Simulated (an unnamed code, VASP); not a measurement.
**Two plane-wave programs on TiH**

INCAR

```
PREC = Accurate ; ENCUT = 500
EDIFF = 1E-6 ; ISMEAR = 1
SIGMA = 0.1 ; LREAL = False
LASPH = True ; NELM = 120
ALGO = Normal ; ISIF = 2
LWAVE = False ; LCHARG = False
GGA = PS ; NBANDS = 21
GGA_COMPAT = False
```

The input KPOINTS:

```
regular mesh
0
Gamma
  5 5 4
```

POSCAR

```
TiH
1.0
    2.9523943185      0.0000000000      0.0000000000
    0.0000000000      2.9523943185      0.0000000000
    0.0000000000      0.0000000000      4.5757409125
Ti H
2 2
Direct
    0.5308100000      0.0181700000      0.4781000000
    0.9962100000      0.5131300000      0.0159000000
    0.0089300000      0.9767900000      0.2512800000
    0.0058400000      0.9969000000      0.7335500000
```

Input for the unnamed code:

```yaml
crystal:
  lattice:
    - [2.952394318528557, 0.0, 0.0]
    - [0.0, 2.952394318528557, 0.0]
    - [0.0, 0.0, 4.5757409125198185]
  atoms:
    - { symbol: Ti, position: [0.53081, 0.01817, 0.4781] }
    - { symbol: Ti, position: [0.99621, 0.51313, 0.0159] }
    - { symbol: H, position: [0.00893, 0.97679, 0.25128] }
    - { symbol: H, position: [0.00584, 0.9969, 0.73355] }
basis:
  ecutwfc: 540.0
  xc_grid: 2
kpoints:
  mp_grid:
    grid: [5, 5, 4]
hamiltonian:
  xc: pbesol
scf:
  convergence:
    dr2_threshold: 1.0e-09
  occupations:
    method: methfessel_paxton
    width: 0.1
output:
  forces: true
  stress: true
```

Alike in both runs: task single point; functional PBEsol; k mesh 5 × 5 × 4; occupations methfessel-paxton of order 1, width 0.1 eV; no spin polarisation.

|  | VASP | unnamed code |
| --- | --- | --- |
| version | VASP 6.6.1 | unnamed code |
| potentials or method | VASP PAW PBE potentials, release 64 (Ti_sv, H), cutoff 500 eV | plane waves, PAW |
| valence electrons in the cell | 26 | 26 |

|  | VASP | unnamed code | unnamed code less VASP |
| --- | --- | --- | --- |
| pressure (GPa) | -2.3 | -2.2 | +0.15 |
| traceless stress, the component that is largest in VASP (GPa) | 2.50 | 2.50 | -0.005 |
| rms of the force components (eV/Å) | 0.633 | 0.633 | +0.0002 |

VASP's potentials were made for PBE, not for PBEsol. Atom by atom the forces differ by 0.001 eV/Å (rms over components). The unnamed code's warnings: stress scf threshold loose.

The k mesh is coarse, so the values compare programs but aren't converged.
